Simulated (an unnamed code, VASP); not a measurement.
## Two plane-wave programs on Mo

INCAR

```
PREC = Accurate
ENCUT = 600
EDIFF = 1E-7
ISMEAR = 0
SIGMA = 0.1
LREAL = F
LASPH = T
NELM = 100
ALGO = Fast
ISIF = 3
LWAVE = F
LCHARG = F
IBRION = 2
NSW = 100
EDIFFG = -0.002
```

The input KPOINTS:

```
regular mesh
0
Gamma
  16 16 16
```

The input POSCAR:

```
Mo
1.0
   -1.5561785691      1.5561785691      1.5561785691
    1.5561785691     -1.5561785691      1.5561785691
    1.5561785691      1.5561785691     -1.5561785691
Mo
1
Direct
    0.0000000000      0.0000000000      0.0000000000
```

Input for the unnamed code:

```yaml
crystal:
  lattice:
    - [-1.5561785691, 1.5561785691, 1.5561785691]
    - [1.5561785691, -1.5561785691, 1.5561785691]
    - [1.5561785691, 1.5561785691, -1.5561785691]
  atoms:
    - { symbol: Mo, position: [0.0, 0.0, 0.0] }
basis:
  ecutwfc: 600.0
kpoints:
  mp_grid: { grid: [16, 16, 16] }
hamiltonian:
  xc: lda
  pseudopotentials: { kind: paw, paw: { folder: soft_1 } }
scf:
  occupations: { method: gaussian, width: 0.1 }
output:
  forces: true
  stress: true
  eigenvalues: true
  write_density: true
  write_potential: true
  elf: true
  volumetric_format: npy
relax:
  adjacent_minimum: "off"
  f_tol: 0.002
  max_steps: 80
  cell: { stress_tol: 0.02 }
```

Alike in both runs: task relaxation of cell and atoms; functional LDA; k mesh 16 × 16 × 16; occupations gaussian, width 0.1 eV; no spin polarisation.

|  | VASP | unnamed code |
| --- | --- | --- |
| version | VASP 6.6.1 | unnamed code |
| potentials or method | VASP PAW LDA potentials, release 64 (Mo_sv), cutoff 600 eV | scalar-relativistic, plane waves, PAW |
| valence electrons in the cell | 14 | 14 |

```tsv
	VASP	unnamed code	unnamed code less VASP
gap on the k mesh at the Fermi level, each at its own relaxed structure (eV)	none	none	-
relaxed volume (Å³/atom)	15.11	15.05	-0.058
relaxed cell length with the largest relative difference (Å)	2.698	2.694	-0.0035
```

LDA's correlation is that of Perdew and Zunger in VASP and of Perdew and Wang (1992) in the unnamed code. A gap of «none» marks a metal or a gap that the smearing closes.

How long it took:

|  | unnamed code | VASP |
| --- | --- | --- |
| wall time | 18 s | not given |
| run on | 3 threads | 1 core |
| processor | Intel Xeon at 2.6 GHz (Ice Lake) | Intel Xeon 8259CL |
| launch command | `dft run input.yaml --threads 3 --pin off --max-ram 6144MiB --backend cpu --events-out ev --progress --plain --runs-dir out` | `mpirun -np 1 vasp_std > vasp.out` |

Each run was timed once on a host shared with other jobs, which can slow it. The unnamed code's time covers its whole relaxation, of 4 steps. The unnamed code was a development build.
